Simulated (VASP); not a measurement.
# Si3B2C2 (P-6m2) in VASP: relaxation of cell and atoms with PBE

Aim: the relaxation of cell and atoms of Si3B2C2 with PBE.

Program: VASP 6.6.1. These are calculated values, not measurements. Logs are shortened: lines on timing, memory, paths and dates and some standing lists are left out, and cuts for length are marked.

**1. The cell of the first run**

It takes space group P-6m2 (No. 187, hexagonal). Conventional cell: a = 3.806 Å, b = 3.806 Å, c = 7.509 Å, α = 90.00°, β = 90.00°, γ = 120.00°. Within 2.2 Å of Si (site symmetry 3m) lie 2 B at 1.66 to 2.09 Å. Within 2.9 Å of Si (site symmetry -6m2) lie 3 B at 2.20 Å. Within 2.2 Å of B (site symmetry -6m2) lie 2 Si at 1.66 Å and 6 C at 2.20 Å. B (site symmetry -6m2) has 5 Si at 2.09 to 2.20 Å within 2.8 Å. C (site symmetry -6m2) has 3 B at 2.20 Å and 3 C at 2.20 Å and 6 Si at 2.75 Å within 2.9 Å. C (site symmetry -6m2) has 3 B at 2.20 Å and 3 C at 2.20 Å and 6 Si at 2.75 Å within 2.9 Å.

The cell was generated, and may not be a known phase.

**2. Relaxation of cell and atoms, PBE**

INCAR

```
SYSTEM = Si3B2C2
PREC = Accurate
ENCUT = 600
EDIFF = 1E-7
ISMEAR = 0
SIGMA = 0.2
LREAL = .FALSE.
LASPH = .TRUE.
NELM = 120
ALGO = Normal
ISIF = 3
LWAVE = .FALSE.
LCHARG = .FALSE.
GGA = PE
IBRION = 2
NSW = 36
EDIFFG = -0.08
GGA_COMPAT = .FALSE.
NELMIN = 4
```

KPOINTS

```
Automatic mesh
0
G
  5 5 2
  0 0 0
```

POSCAR

```
Si3B2C2
1.0
    3.8060087100      0.0000000000      0.0000000000
   -1.9030043600      3.2961002300      0.0000000000
    0.0000000000      0.0000000000      7.5090635300
Si B C
3 2 2
Direct
    0.3333333300      0.6666666700      0.2212595200
    0.3333333300      0.6666666700      0.7787404800
    0.0000000000      0.0000000000      0.5000000000
    0.3333333300      0.6666666700      0.0000000000
    0.3333333300      0.6666666700      0.5000000000
    0.0000000000      0.0000000000      0.0000000000
    0.6666666700      0.3333333300      0.0000000000
```

Potentials or basis: VASP PAW PBE potentials, release 64 (Si, B, C).

On the command line:

```bash
$ cat potpaw_PBE.64/Si/POTCAR potpaw_PBE.64/B/POTCAR potpaw_PBE.64/C/POTCAR > POTCAR
$ mpirun -np 1 vasp_std > vasp.out
```

OUTCAR:

```text
SYSTEM = Si3B2C2
   PREC = Accurate
   ENCUT = 600
   EDIFF = 1E-7
   ISMEAR = 0
   LREAL = .FALSE.
   LASPH = .TRUE.
   NELM = 120
   ISIF = 3
   GGA = PE
   IBRION = 2
   NSW = 36
   EDIFFG = -0.08
   NELMIN = 4

 ion  position               nearest neighbor table
   1  0.333  0.667  0.221-   4 1.66   5 2.09   3 3.03   3 3.03   3 3.03
   2  0.333  0.667  0.779-   4 1.66   5 2.09   3 3.03   3 3.03   3 3.03
   3  0.000  0.000  0.500-   5 2.20   5 2.20   5 2.20   1 3.03   2 3.03   2 3.03   1 3.03   2 3.03
                             1 3.03
   4  0.333  0.667  0.000-   1 1.66   2 1.66
   5  0.333  0.667  0.500-   1 2.09   2 2.09   3 2.20   3 2.20   3 2.20
   6  0.000  0.000  0.000-
   7  0.667  0.333  0.000-

  LATTYP: Found a hexagonal cell.
 ALAT       =     3.8060087100
 C/A-ratio  =     1.9729496441

  Lattice vectors:

 A1 = (   3.8060087100,   0.0000000000,   0.0000000000)
 A2 = (  -1.9030043600,   3.2961002300,   0.0000000000)
 A3 = (   0.0000000000,   0.0000000000,   7.5090635300)

Analysis of symmetry for initial positions (statically):
=====================================================================
 Subroutine PRICEL returns:
 Original cell was already a primitive cell.

 Routine SETGRP: Setting up the symmetry group for a
 hexagonal supercell.

 Subroutine GETGRP returns: Found 12 space group operations
 (whereof 12 operations were pure point group operations)
 out of a pool of 24 trial point group operations.

The static configuration has the point symmetry D_3h.

Analysis of symmetry for dynamics (positions and initial velocities):
=====================================================================
 Subroutine PRICEL returns:
 Original cell was already a primitive cell.

 Routine SETGRP: Setting up the symmetry group for a
 hexagonal supercell.

 Subroutine GETGRP returns: Found 12 space group operations
 (whereof 12 operations were pure point group operations)
 out of a pool of 24 trial point group operations.

The dynamic configuration has the point symmetry D_3h.

 Subroutine INISYM returns: Found 12 space group operations
 (whereof 12 operations are pure point group operations),
 and found     1 'primitive' translations

----------------------------------------------------------------------------------------

                                     Primitive cell

  volume of cell :      94.2011

  direct lattice vectors                    reciprocal lattice vectors
     3.806008710  0.000000000  0.000000000     0.262742436  0.151694417  0.000000000
    -1.903004360  3.296100230  0.000000000     0.000000000  0.303388832  0.000000000
     0.000000000  0.000000000  7.509063530     0.000000000  0.000000000  0.133172398

  length of vectors
     3.806008710  3.806008713  7.509063530     0.303388833  0.303388832  0.133172398

  position of ions in fractional coordinates (direct lattice)
     0.333333330  0.666666670  0.221259520
     0.333333330  0.666666670  0.778740480
     0.000000000  0.000000000  0.500000000
     0.333333330  0.666666670  0.000000000
     0.333333330  0.666666670  0.500000000
     0.000000000  0.000000000  0.000000000
     0.666666670  0.333333330  0.000000000

  ion indices of the primitive-cell ions
   primitive index   ion index
                 1           1
                 2           2
                 3           3
                 4           4
                 5           5
                 6           6
                 7           7

----------------------------------------------------------------------------------------

 KPOINTS: Automatic mesh

Automatic generation of k-mesh.
 Grid dimensions read from file:
 generate k-points for:    5    5    2

 Generating k-lattice:

  Cartesian coordinates                     Fractional coordinates (reciprocal lattice)
     0.052548487  0.030338883  0.000000000     0.200000000 -0.000000000  0.000000000
     0.000000000  0.060677766  0.000000000     0.000000000  0.200000000  0.000000000
     0.000000000  0.000000000  0.066586199     0.000000000  0.000000000  0.500000000

  Length of vectors
     0.060677767  0.060677766  0.066586199

  Shift w.r.t. Gamma in fractional coordinates (k-lattice)
     0.000000000  0.000000000  0.000000000

 Subroutine IBZKPT returns following result:
 ===========================================

 Found     10 irreducible k-points:

 Following reciprocal coordinates:
            Coordinates               Weight
  0.000000  0.000000  0.000000      1.000000
  0.200000 -0.000000  0.000000      6.000000
  0.400000 -0.000000  0.000000      6.000000
  0.200000  0.200000  0.000000      6.000000
  0.400000  0.200000  0.000000      6.000000
  0.000000  0.000000  0.500000      1.000000
  0.200000 -0.000000  0.500000      6.000000
  0.400000 -0.000000  0.500000      6.000000
  0.200000  0.200000  0.500000      6.000000
  0.400000  0.200000  0.500000      6.000000
   k-points           NKPTS =     10   k-points in BZ     NKDIM =     10   number of bands    NBANDS=     17
   number of dos      NEDOS =    301   number of ions     NIONS =      7
   total plane-waves  NPLWV =  54000
   dimension x,y,z NGX =    30 NGY =   30 NGZ =   60
   dimension x,y,z NGXF=    60 NGYF=   60 NGZF=  120
   ions per type =               3   2   2
   NGX,Y,Z   is equivalent  to a cutoff of  13.10, 13.10, 13.28 a.u.
   NGXF,Y,Z  is equivalent  to a cutoff of  26.21, 26.21, 26.57 a.u.
 SYSTEM =  Si3B2C2
   PREC   = accura    normal or accurate (medium, high low for compatibility)
   ISTART =      0    job   : 0-new  1-cont  2-samecut
   ICHARG =      2    charge: 1-file 2-atom 10-const
   ISPIN  =      1    spin polarized calculation?
   LNONCOLLINEAR =      F non collinear calculations
   LSORBIT =      F    spin-orbit coupling
   LASPH  =      T    aspherical Exc in radial PAW
   ENCUT  =  600.0 eV  44.10 Ry    6.64 a.u.   7.60  7.60 15.00*2*pi/ulx,y,z
   NELM   =    120;   NELMIN=  4; NELMDL= -5     # of ELM steps
   EDIFF  = 0.1E-06   stopping-criterion for ELM
   LREAL  =      F    real-space projection
   EDIFFG = -.8E-01   stopping-criterion for IOM
   NSW    =     36    number of steps for IOM
   IBRION =      2    ionic relax: 0-MD 1-quasi-New 2-CG
   NFREE  =      1    steps in history (QN), initial steepest desc. (CG)
   ISIF   =      3    stress and relaxation
   ISYM   =      2    0-nonsym 1-usesym 2-fastsym
   POTIM  = 0.5000    time-step for ionic-motion
   TEBEG  =    0.0;   TEEND  =   0.0 temperature during run
   PSTRESS=    0.0 pullay stress
   NELECT =      26.0000    total number of electrons
   NUPDOWN=      -1.0000    fix difference up-down
   EMIN   =  10.00;   EMAX   =-10.00  energy-range for DOS
   EFERMI =   0.00;   METHOD = LEGACY
   ISMEAR =     0;   SIGMA  =   0.20  broadening in eV -4-tet -1-fermi 0-gaus
   EFERMI_NEDOS =   21; number of points for ismear=-14 and -15
   IALGO  =     38    algorithm
   IMIX   =      4    mixing-type and parameters
     AMIX     =   0.40;   BMIX     =  1.00
     AMIX_MAG =   1.60;   BMIX_MAG =  1.00
  volume/ion in A,a.u.               =      13.46        90.81
  Fermi-wavevector in a.u.,A,eV,Ry     =   1.065894  2.014247 15.457983  1.136130
  Thomas-Fermi vector in A             =   2.201460
   LORBIT       =      0    0 simple, 1 ext, 2 COOP (PROOUT), +10 PAW based schemes
   GGA     = PE    functional components
   LHFCALC =     F    Hartree Fock is set to
   AEXX    =    0.0000 exact exchange contribution
   IVDW    =     0    specifies the selected vdW correction
   LEPSILON=     F    determine dielectric tensor
   LRPA    =     F    only Hartree local field effects (RPA)
 conjugate gradient relaxation of ions
 non-spin polarized calculation
 Gauss-broadening in eV      SIGMA  =   0.20
  energy-cutoff  :      600.00
  volume of cell :       94.20
 maximum number of plane-waves:      3174
 NGX is ok and might be reduce to    30

--------------------------------------- Ionic step        1  -------------------------------------------

 number of electron      26.0000000 magnetization

 Free energy of the ion-electron system (eV)
  ---------------------------------------------------
  ext. energy  EPLUGINS =         0.00000000
  ---------------------------------------------------
  free energy    TOTEN  =       -32.43379879 eV

  energy without entropy =      -32.36486339  energy(sigma->0) =      -32.39933109

------------------------ aborting loop because EDIFF is reached ----------------------------------------

  FORCE on cell =-STRESS in cart. coord.  units (eV):
  Direction    XX          YY          ZZ          XY          YZ          ZX
  --------------------------------------------------------------------------------------
  -------------------------------------------------------------------------------------
  Total       -9.7311327     -9.7311327     22.3831603      0.0000000     -0.0000000     -0.0000000
  in kB     -165.5076273   -165.5076273    380.6939911      0.0000003     -0.0000000     -0.0000000
  external PRESSURE =      16.5595788 kB  Pullay stress =       0.0000000 kB
[... 104 lines left out ...]
  FREE ENERGIE OF THE ION-ELECTRON SYSTEM (eV)
  ---------------------------------------------------
  free  energy   TOTEN  =       -35.1032175407 eV

  energy  without entropy=      -35.0201764762  energy(sigma->0) =      -35.06169701

[... ionic steps 4 to 7 ...]

--------------------------------------- Ionic step        8  -------------------------------------------

 number of electron      26.0000002 magnetization

------------------------ aborting loop because EDIFF is reached ----------------------------------------

  FORCE on cell =-STRESS in cart. coord.  units (eV):
  Direction    XX          YY          ZZ          XY          YZ          ZX
  --------------------------------------------------------------------------------------
  -------------------------------------------------------------------------------------
  Total       -0.1458364     -0.1458364     -0.5241525      0.0000000      0.0000000      0.0000000
  in kB       -2.7869136     -2.7869136    -10.0164845      0.0000000      0.0000000      0.0000000
  external PRESSURE =      -5.1967705 kB  Pullay stress =       0.0000000 kB
[... 67 lines left out ...]
  energy  without entropy=      -36.5185425188  energy(sigma->0) =      -36.54868701

--------------------------------------- Ionic step       10  -------------------------------------------

 number of electron      26.0000000 magnetization

 Free energy of the ion-electron system (eV)
  ---------------------------------------------------
  ext. energy  EPLUGINS =         0.00000000
  ---------------------------------------------------
  free energy    TOTEN  =       -36.58454726 eV

  energy without entropy =      -36.52389160  energy(sigma->0) =      -36.55421943

 E-fermi :   7.2544     XC(G=0): -10.8520

 val. band max:        7.2105301940   @ k =   0.4000   0.2000   0.5000
 cond. band min:       7.3369171969   @ k =   0.4000   0.2000   0.5000
 fundamental gap:      0.1263870029
 Fermi energy:         7.2543746199

 k-point     1 :       0.0000    0.0000    0.0000
  band No.  band energies     occupation
      1     -10.3280      2.00000
      2      -6.5569      2.00000
      3      -3.5533      2.00000
      4      -0.2401      2.00000
      5       0.0627      2.00000
      6       2.6716      2.00000
[... 9 lines left out ...]
     16      11.0929      0.00000
     17      11.1771      0.00000
[... 212 lines left out ...]
  FREE ENERGIE OF THE ION-ELECTRON SYSTEM (eV)
  ---------------------------------------------------
  free  energy   TOTEN  =       -36.5845472630 eV

  energy  without entropy=      -36.5238916042  energy(sigma->0) =      -36.55421943

 reached required accuracy - stopping structural energy minimisation
```

Wall time 3.4 min (1 thread of Intel Xeon (Emerald Rapids), shared host); peak memory 0.23 GiB.

Results:

```yaml
Free_energy: -36.5845 eV
Relaxed_volume: 11.78 Å³/atom
Relaxed_cell: a = 3.233 Å, b = 3.233 Å, c = 9.113 Å, α = 90.00°, β = 90.00°, γ = 120.00°
Space_group_after_relaxing_to_0.1_Å: P-6m2 (No. 187)
Energy_gained_by_relaxing: 593.0 meV/atom
Ionic_steps: 10
Pressure_after_relaxing: 0.3 GPa
Largest_force_after_relaxing: 0.011 eV/Å
Band_gap_on_the_k_mesh: zero (bands 13 and 14 overlap by 1.61 eV)
```

Forces on the atoms (eV/Å):
```
Si   0.000  0.000 -0.011
Si   0.000  0.000  0.011
Si   0.000  0.000  0.000
B    0.000  0.000  0.000
B    0.000  0.000  0.000
C    0.000  0.000  0.000
C    0.000  0.000  0.000
```

Stress tensor (GPa, compression positive):
```
 0.77  0.00  0.00
 0.00  0.77  0.00
 0.00  0.00 -0.63
```

The path:
```csv
step,energy change (eV),largest force (eV/Å),pressure (GPa),volume (Å³)
1,0.0000,8.0582,1.66,94.20
2,-2.6609,2.0675,-10.12,94.64
3,-2.6694,2.1012,-10.08,94.61
4,-4.1185,0.5288,0.23,83.16
5,-4.1233,0.4745,1.20,82.62
6,-4.1230,0.4484,1.64,82.38
7,-4.1415,0.1453,-0.35,83.72
8,-4.1416,0.1203,-0.52,83.84
9,-4.1450,0.0961,-0.31,83.50
10,-4.1507,0.0114,0.31,82.48
```

Final structure:
```
Si B C
1.0
     3.23280    0.00000    0.00000
    -1.61640    2.79969    0.00000
     0.00000    0.00000    9.11263
Si B C
3 2 2
Direct
  0.33333 0.66667 0.26296
  0.33333 0.66667 0.73704
  0.00000 0.00000 0.50000
  0.33333 0.66667 0.00000
  0.33333 0.66667 0.50000
  0.00000 0.00000 0.00000
  0.66667 0.33333 0.00000
```

Levels at points of the mesh, in eV from the Fermi level:
```
           k point  band 10  band 11  band 12  band 13  band 14  band 15  band 16  band 17
(0.00, 0.00, 0.00)    -1.90    -1.36    -1.36    -1.25     0.64     3.54     3.84     3.92
(0.00, 0.00, 0.50)    -3.20    -1.90    -1.36    -1.36     2.34     2.87     3.54     4.61
```

Caveat: the k points lie up to 0.45 Å⁻¹ apart in the final cell, too coarse for converged energies and pressures of a metal; a cell axis changed by over 15 % at a fixed basis, so the end point is rough.

The gap in the log of VASP goes by the Fermi energy; the results here count the filled bands.